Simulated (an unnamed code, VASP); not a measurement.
## SnO2: VASP beside the unnamed code

The input INCAR:

```
PREC = Accurate
ENCUT = 520
EDIFF = 1E-6
ISMEAR = 0
SIGMA = 0.05
LREAL = False
LASPH = True
NELM = 60
ALGO = Normal
ISIF = 2
LWAVE = False
LCHARG = True
GGA = PS
IVDW = 12
LELF = True
LVHAR = True
NBANDS = 35
```

Contents of KPOINTS:

```
regular mesh
0
Gamma
  12 12 4
```

POSCAR

```
SnO2
1.0
    3.1248703633      0.0000000000      0.0000000000
   -1.5624351817      2.7062171182      0.0000000000
    0.0000000000      0.0000000000      9.9445321517
Sn O
2 4
Direct
   -0.1299075152      0.0000000000      0.5000000000
    0.1299075152      0.0000000000      0.0000000000
    0.5349147339      0.3333333333      0.4003665319
    0.7984185994      0.3333333333      0.0996334681
    0.2015814006      0.6666666667      0.5996334681
    0.4650852661      0.6666666667      0.9003665319
```

Input for the unnamed code:

```yaml
crystal:
  lattice:
    - [3.1248703633, 0.0, 0.0]
    - [-1.5624351817, 2.7062171182, 0.0]
    - [0.0, 0.0, 9.9445321517]
  atoms:
    - { symbol: Sn, position: [-0.1299075152, 0.0, 0.5] }
    - { symbol: Sn, position: [0.1299075152, 0.0, 0.0] }
    - { symbol: O, position: [0.5349147339, 0.3333333333, 0.4003665319] }
    - { symbol: O, position: [0.7984185994, 0.3333333333, 0.0996334681] }
    - { symbol: O, position: [0.2015814006, 0.6666666667, 0.5996334681] }
    - { symbol: O, position: [0.4650852661, 0.6666666667, 0.9003665319] }
basis:
  ecutwfc: 520.0
kpoints:
  mp_grid: { grid: [12, 12, 4] }
hamiltonian:
  xc: pbesol
  pseudopotentials: { kind: paw, paw: { folder: soft_1 } }
  dispersion: d3bj
scf:
  occupations: { method: gaussian, width: 0.05 }
output:
  forces: true
  stress: true
  eigenvalues: true
```

Change from the starting cell: mode 1 frozen in at -0.419 Å, equal normal strain along x, y and z -0.0167.

Alike in both runs: task single point; functional PBEsol; dispersion D3(BJ); k mesh 12 × 12 × 4; occupations gaussian, width 0.05 eV; no spin polarisation.

```csv
,VASP,unnamed code
version,VASP 6.6.1,unnamed code
potentials or method,"VASP PAW PBE potentials, release 64 (Sn_d, O)","scalar-relativistic, plane waves, PAW"
plane-wave cutoff (eV),520,520
valence electrons in the cell,52,52
```

```tsv
	VASP	unnamed code	unnamed code less VASP
gap on the k mesh at the Fermi level (eV)	2.56	2.58	+0.018
least direct gap on the mesh (eV)	3.01	3.01	+0.008
pressure (GPa)	9.2	8.3	-0.86
traceless stress, the component that is largest in VASP (GPa)	-4.70	-4.20	+0.498
rms of the force components (eV/Å)	0.357	0.322	-0.0350
```

VASP's potentials were made for PBE, not for PBEsol, and the unnamed code warns of the same on its side. Atom by atom the forces differ by 0.035 eV/Å (rms over components).

Time and hardware:

|  | VASP | unnamed code |
| --- | --- | --- |
| wall time | not given | 39 s |
| run on | 1 core | 2 threads |
| processor | Intel Xeon Platinum 8375C (Ice Lake) | Arm Neoverse N1 |
| launch command | `mpirun -np 1 vasp_std > vasp.out` | `dft run input.yaml --threads 2 --pin off --max-ram 4096MiB --backend cpu --events-out ev --progress --plain --runs-dir out` |

Each run was timed once on a shared host, so it is rough. A run may also have computed things that aren't shown. The unnamed code was a development build.
